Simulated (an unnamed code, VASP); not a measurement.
**CaBe2 in VASP and in the unnamed code**

INCAR

```
ALGO = Fast
EDIFF = 1E-6
ENCUT = 520
GGA = PS
ISIF = 2
ISMEAR = 0
LASPH = True
LCHARG = False
LREAL = False
LWAVE = False
NBANDS = 14
NELM = 80
PREC = Accurate
SIGMA = 0.1
```

The input KPOINTS:

```
k-points
0
Gamma
  22 22 22
```

The input POSCAR:

```
CaBe2
1.0
   -1.5143789885      1.5143789885      5.1881710850
    1.5143789885     -1.5143789885      5.1881710850
    1.5143789885      1.5143789885     -5.1881710850
Ca Be
1 2
Direct
    0.0000000000      0.0000000000      0.0000000000
    0.2861425896      0.2861425896      0.0000000000
    0.7138574104      0.7138574104      0.0000000000
```

Input for the unnamed code:

```yaml
crystal:
  lattice:
    - [-1.5143789885, 1.5143789885, 5.188171085]
    - [1.5143789885, -1.5143789885, 5.188171085]
    - [1.5143789885, 1.5143789885, -5.188171085]
  atoms:
    - { symbol: Ca, position: [0.0, 0.0, 0.0] }
    - { symbol: Be, position: [0.2861425896, 0.2861425896, 0.0] }
    - { symbol: Be, position: [0.7138574104, 0.7138574104, 0.0] }
basis:
  ecutwfc: 420
kpoints:
  mp_grid: { grid: [22, 22, 22] }
hamiltonian:
  xc: pbesol
scf:
  occupations: { method: gaussian, width: 0.1 }
output:
  forces: true
  eigenvalues: true
  stress: true
```

Alike in both runs: task single point; functional PBEsol; k mesh 22 × 22 × 22; occupations gaussian, width 0.1 eV; no spin polarisation.

|  | VASP | unnamed code |
| --- | --- | --- |
| version | VASP 6.6.1 | unnamed code |
| potentials or method | VASP PAW PBE potentials, release 64 (Ca_sv, Be) | scalar-relativistic, plane waves, PAW |
| plane-wave cutoff (eV) | 520 | 420 |
| valence electrons in the cell | 14 | 14 |

```tsv
	VASP	unnamed code	unnamed code less VASP
gap on the k mesh at the Fermi level (eV)	none	none	-
pressure (GPa)	-1.2	-1.4	-0.14
rms of the force components (eV/Å)	0.016	0.015	-0.0007
```

VASP's potentials were made for PBE, not for PBEsol. Atom by atom the forces differ by 0.001 eV/Å (rms over components). A gap of «none» marks a metal or a gap that the smearing closes. The functional is the same, so the differences come from potentials, cutoffs and numerics.

Time and hardware:

|  | VASP | unnamed code |
| --- | --- | --- |
| wall time | not given | 31 s |
| run on | 1 core | 1 thread |
| processor | Intel Xeon Platinum 8488C (Sapphire Rapids) | Arm Neoverse V1 |
| launch command | `mpirun -np 1 vasp_std > vasp.out` | `dft run input.yaml --threads 1 --pin off --max-ram 2560MiB --backend cpu --events-out ev --progress --plain --runs-dir out` |

Each time is that of a single run on a shared host, so it is rough. A time includes anything else that the run computed. The unnamed code was a development build.
